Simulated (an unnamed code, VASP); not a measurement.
## TiS2: VASP beside the unnamed code

INCAR

```
SYSTEM = TiS2
ALGO     = Normal         ! electronic algorithm
EDIFF    = 1E-6           ! SCF threshold, eV
ENCUT    = 500            ! plane-wave cutoff, eV
GGA      = PS             ! functional
GGA_COMPAT= .FALSE.      
ISIF     = 2              ! what is computed and relaxed
ISMEAR   = 0              ! smearing method
LASPH    = .TRUE.         ! aspherical terms in the spheres
LCHARG   = .TRUE.         ! write CHGCAR
LELF     = .TRUE.         ! ELF
LREAL    = .FALSE.        ! projectors in reciprocal space
LVHAR    = .TRUE.       
LWAVE    = .FALSE.        ! write WAVECAR
NBANDS   = 46             ! bands
NELM     = 120            ! most SCF steps
PREC     = Accurate       ! precision mode
SIGMA    = 0.1            ! smearing width, eV
```

Contents of KPOINTS:

```
k-points
0
G
  12 12 2
  0 0 0
```

POSCAR

```
TiS2
1.0
    3.3490820746      0.0000000028      0.0000000000
   -1.6745410398      2.9003901546      0.0000000000
    0.0000000000      0.0000000000     16.9037296472
Ti S
3 6
Direct
    0.0000000000      0.0000000000      0.0000000000
    0.0000000000      0.0000000000      0.3333333333
    0.0000000000      0.0000000000      0.6666666667
    0.3333333333      0.6666666667      0.0843438364
    0.3333333333      0.6666666667      0.4176771697
    0.3333333333      0.6666666667      0.7510105031
    0.6666666667      0.3333333333      0.2489894969
    0.6666666667      0.3333333333      0.5823228303
    0.6666666667      0.3333333333      0.9156561636
```

Input for the unnamed code:

```yaml
crystal:
  lattice:
    - [3.3490820746, 2.8e-09, 0.0]
    - [-1.6745410398, 2.9003901546, 0.0]
    - [0.0, 0.0, 16.9037296472]
  atoms:
    - { symbol: Ti, position: [0.0, 0.0, 0.0] }
    - { symbol: Ti, position: [0.0, 0.0, 0.3333333333] }
    - { symbol: Ti, position: [0.0, 0.0, 0.6666666667] }
    - { symbol: S, position: [0.3333333333, 0.6666666667, 0.0843438364] }
    - { symbol: S, position: [0.3333333333, 0.6666666667, 0.4176771697] }
    - { symbol: S, position: [0.3333333333, 0.6666666667, 0.7510105031] }
    - { symbol: S, position: [0.6666666667, 0.3333333333, 0.2489894969] }
    - { symbol: S, position: [0.6666666667, 0.3333333333, 0.5823228303] }
    - { symbol: S, position: [0.6666666667, 0.3333333333, 0.9156561636] }
basis: {}
kpoints:
  mp_grid: { grid: [12, 12, 2] }
hamiltonian:
  xc: pbesol
  pseudopotentials: { kind: all_electron, lapw: {} }
scf:
  occupations: { method: gaussian, width: 0.1 }
output:
  forces: true
  stress: true
  eigenvalues: true
```

Alike in both runs: task single point; functional PBEsol; k mesh 12 × 12 × 2; occupations gaussian, width 0.1 eV; no spin polarisation.

```csv
,VASP,unnamed code
version,VASP 6.6.1,unnamed code
potentials or method,"VASP PAW PBE potentials, release 64 (Ti_sv, S), cutoff 500 eV","scalar-relativistic, all-electron LAPW"
```

```tsv
	VASP	unnamed code	unnamed code less VASP
gap on the k mesh at the Fermi level (eV)	none	none	-
pressure (GPa)	0.0	0.0	0.00
traceless stress, the component that is largest in VASP (GPa)	0.05	0.00	-0.055
rms of the force components (eV/Å)	0.006	0.000	-0.0054
```

VASP's potentials were made for PBE, not for PBEsol. Atom by atom the forces differ by 0.005 eV/Å (rms over components). A gap of «none» marks a metal or a gap that the smearing closes. The unnamed code ran all-electron here, and VASP with PAW potentials.

Cost of the runs:

|  | VASP | unnamed code |
| --- | --- | --- |
| wall time | not given | 53 s |
| run on | 1 core | 4 threads |
| processor | Intel Xeon 8259CL | AMD EPYC 7B13 (Zen 3) |
| launch command | `mpirun -np 1 vasp_std > vasp.out` | `dft run input.yaml --threads 4 --pin off --max-ram 10240MiB --backend cpu --events-out ev --progress --plain --runs-dir out` |

Each time is that of a single run on a host shared with other jobs, which can slow it. A time includes anything else that the run computed. The unnamed code was a development build.
